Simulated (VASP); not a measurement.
# ZnSe in VASP: notebook, part 2 of 2

VASP 6.6.1.

## Step 3: Single point, PBE

INCAR

```
SYSTEM = ZnSe
PREC = Accurate
ENCUT = 400
EDIFF = 1E-6
ISMEAR = 0
SIGMA = 0.1
LREAL = .False.
LASPH = .True.
NELM = 120
ALGO = Normal
ISIF = 2
LWAVE = .False.
LCHARG = .False.
GGA = PE
NBANDS = 16
GGA_COMPAT = .False.
```

KPOINTS

```
Automatic mesh
0
Gamma
  3 3 3
  0 0 0
```

POSCAR

```
ZnSe
1.0
    0.0000000000      2.8324425407      2.8324425407
    2.8324425407      0.0000000000      2.8324425407
    2.8324425407      2.8324425407      0.0000000000
Zn Se
1 1
Direct
    0.0004503180     -0.0002264830     -0.0006127220
    0.7496273868      0.7501873275      0.7505071928
```

Potentials or basis: VASP PAW PBE potentials, release 64 (Zn, Se).

The run is started by

```
$ cat potpaw_PBE.64/Zn/POTCAR potpaw_PBE.64/Se/POTCAR > POTCAR
$ mpirun -np 1 vasp_std > vasp.out
```

It took 8.8 s on 1 thread of AMD EPYC 7R13, shared host; peak memory 0.15 GiB.

Results (log left out):

```
Free energy            : -5.7361 eV
Pressure               : 3.5 GPa
Largest force          : 0.026 eV/Å
Band gap on the k mesh : 1.25 eV, direct
```

Forces on the atoms (eV/Å):
```
Zn   0.025  0.005 -0.007
Se  -0.025 -0.005  0.007
```

Stress tensor (GPa, compression positive):
```
 3.55 -0.02  0.02
-0.02  3.55  0.09
 0.02  0.09  3.55
```

Levels at points of the mesh, in eV from the valence-band top:
```tsv
k point	band 5	band 6	band 7	band 8	band 9	band 10	band 11	band 12	band 13	band 14
(0.00, 0.00, 0.00)	-6.29	-6.29	-0.01	-0.01	0.00	1.25	5.72	5.72	5.73	9.89
```

Caveat: the k points lie up to 0.64 Å⁻¹ apart.

## Step 4: Single point, PBE

INCAR

```
SYSTEM = ZnSe
ALGO = Normal ; EDIFF = 1E-6
ENCUT = 400 ; GGA = PE
GGA_COMPAT = .False. ; ISIF = 2
ISMEAR = 0 ; LASPH = .True.
LCHARG = .False. ; LREAL = .False.
LWAVE = .False. ; NBANDS = 16
NELM = 120 ; PREC = Accurate
SIGMA = 0.1
```

KPOINTS

```
k-points
0
Gamma
  3 3 3
  0 0 0
```

POSCAR

```
ZnSe
1.0
    0.0000000000      2.8324425407      2.8324425407
    2.8324425407      0.0000000000      2.8324425407
    2.8324425407      2.8324425407      0.0000000000
Zn Se
1 1
Direct
    0.0009001065     -0.0004527894     -0.0012249145
    0.7492547402      0.7503749748      0.7510139992
```

Potentials or basis: VASP PAW PBE potentials, release 64 (Zn, Se).

The run is started by

```
$ cat potpaw_PBE.64/Zn/POTCAR potpaw_PBE.64/Se/POTCAR > POTCAR
$ mpirun -np 1 vasp_std > vasp.out
```

OUTCAR:

```text
SYSTEM = ZnSe
   EDIFF = 1E-6
   ENCUT = 400
   GGA = PE
   ISIF = 2
   ISMEAR = 0
   LASPH = .True.
   LREAL = .False.
   NELM = 120
   PREC = Accurate

 ion  position               nearest neighbor table
   1  0.001  1.000  0.999-   2 2.45   2 2.45   2 2.46   2 2.46
   2  0.749  0.750  0.751-   1 2.45   1 2.45   1 2.46   1 2.46

  LATTYP: Found a face centered cubic cell.
 ALAT       =     5.6648850814

  Lattice vectors:

 A1 = (   0.0000000000,   2.8324425407,   2.8324425407)
 A2 = (   2.8324425407,   0.0000000000,   2.8324425407)
 A3 = (   2.8324425407,   2.8324425407,   0.0000000000)

Analysis of symmetry for initial positions (statically):
=====================================================================
 Subroutine PRICEL returns:
 Original cell was already a primitive cell.

 Routine SETGRP: Setting up the symmetry group for a
 face centered cubic supercell.

 Subroutine GETGRP returns: Found  1 space group operations
 (whereof  1 operations were pure point group operations)
 out of a pool of 48 trial point group operations.

The static configuration has the point symmetry C_1 .

Analysis of symmetry for dynamics (positions and initial velocities):
[... 150 lines left out ...]

 val. band max:        1.7334513044   @ k =   0.0000   0.0000   0.0000
 cond. band min:       2.9796366783   @ k =   0.0000   0.0000   0.0000
 fundamental gap:      1.2461853739
 Fermi energy:         2.2497036848

 k-point     1 :       0.0000    0.0000    0.0000
  band No.  band energies     occupation
      1     -11.5316      2.00000
      2      -4.9258      2.00000
      3      -4.9217      2.00000
      4      -4.9162      2.00000
      5      -4.5598      2.00000
      6      -4.5597      2.00000
[... 243 lines left out ...]
      3      -4.7380      2.00000
      4      -4.6016      2.00000
      5      -4.5513      2.00000
      6      -4.3229      2.00000
[... 8 lines left out ...]
     15      12.8428      0.00000
     16      17.2927      0.00000

------------------------ aborting loop because EDIFF is reached ----------------------------------------

  FORCE on cell =-STRESS in cart. coord.  units (eV):
  Direction    XX          YY          ZZ          XY          YZ          ZX
  --------------------------------------------------------------------------------------
  -------------------------------------------------------------------------------------
  Total        1.0068733      1.0073451      1.0073288     -0.0126041      0.0486097      0.0090719
  in kB       35.4954015     35.5120335     35.5114598     -0.4443350      1.7136439      0.3198120
  external PRESSURE =      35.5062983 kB  Pullay stress =       0.0000000 kB

 VOLUME and BASIS-vectors are now :
 -----------------------------------------------------------------------------
  energy-cutoff  :      400.00
  volume of cell :       45.45
      direct lattice vectors                 reciprocal lattice vectors
     0.000000000  2.832442541  2.832442541    -0.176526088  0.176526088  0.176526088
     2.832442541  0.000000000  2.832442541     0.176526088 -0.176526088  0.176526088
     2.832442541  2.832442541  0.000000000     0.176526088  0.176526088 -0.176526088

 POSITION                                       TOTAL-FORCE (eV/Angst)
 -----------------------------------------------------------------------------------
      5.66013      2.83152      2.83371         0.049771      0.009216     -0.012976
      4.25260      4.24942      4.24762        -0.049771     -0.009216      0.012976
 -----------------------------------------------------------------------------------
    total drift:                                0.000483      0.000083     -0.000116

  FREE ENERGIE OF THE ION-ELECTRON SYSTEM (eV)
  ---------------------------------------------------
  free  energy   TOTEN  =        -5.7359401828 eV

  energy  without entropy=       -5.7359401828  energy(sigma->0) =       -5.73594018
```

stdout:

```text
POSCAR found type information on POSCAR ZnSe
 POSCAR found :  2 types and       2 ions
 scaLAPACK will be used
 LDA part: xc-table for (Slater+PW92), standard interpolation
 POSCAR, INCAR and KPOINTS ok, starting setup
 FFT: planning ... GRIDC
 FFT: planning ... GRID_SOFT
 FFT: planning ... GRID
 WAVECAR not read
 entering main loop
```

Run time: 7.5 s. Hardware: 1 thread of AMD EPYC 7R13, shared host; peak memory 0.15 GiB.

What came out:

```
Free energy            : -5.7359 eV
Pressure               : 3.6 GPa
Largest force          : 0.052 eV/Å
Band gap on the k mesh : 1.25 eV, direct
```

Forces on the atoms (eV/Å):
```
Zn   0.050  0.009 -0.013
Se  -0.050 -0.009  0.013
```

Caveat: the k points lie up to 0.64 Å⁻¹ apart.

## Step 5: Single point, PBE

INCAR

```
SYSTEM = ZnSe
PREC = Accurate
ENCUT = 400
EDIFF = 1E-6
ISMEAR = 0
SIGMA = 0.1
LREAL = .FALSE.
LASPH = .TRUE.
NELM = 120
ALGO = Normal
ISIF = 2
LWAVE = .FALSE.
LCHARG = .TRUE.
GGA = PE
LELF = .TRUE.
LVHAR = .TRUE.
NBANDS = 16
GGA_COMPAT = .FALSE.
```

KPOINTS

```
regular mesh
0
G
  3 3 3
  0 0 0
```

POSCAR

```
ZnSe
1.0
    0.0000000000      2.8324425407      2.8324425407
    2.8324425407      0.0000000000      2.8324425407
    2.8324425407      2.8324425407      0.0000000000
Zn Se
1 1
Direct
    0.0013498950     -0.0006790959     -0.0018367539
    0.7488822702      0.7505624455      0.7515206291
```

The run is started by

```
$ cat potpaw_PBE.64/Zn/POTCAR potpaw_PBE.64/Se/POTCAR > POTCAR
$ mpirun -np 1 vasp_std > vasp.out
```

It took 8.5 s on 1 thread of AMD EPYC 7R13, shared host; peak memory 0.15 GiB.

The run converged. Its results:

```yaml
Free_energy: -5.7356 eV
Pressure: 3.6 GPa
Largest_force: 0.078 eV/Å
Band_gap_on_the_k_mesh: 1.24 eV, direct
```

Forces in eV/Å, atoms in the order of the input:
```
Zn   0.075  0.013 -0.019
Se  -0.075 -0.013  0.019
```

Stress tensor (GPa, compression positive):
```
 3.55 -0.07  0.05
-0.07  3.56  0.26
 0.05  0.26  3.55
```

Levels at points of the mesh, in eV from the valence-band top:
| k point | band 7 | band 8 | band 9 | band 10 | band 11 | band 12 |
| --- | --- | --- | --- | --- | --- | --- |
| (0.00, 0.00, 0.00) | -0.03 | -0.02 | 0.00 | 1.24 | 5.70 | 5.71 |

Caveat: the k points lie up to 0.64 Å⁻¹ apart.
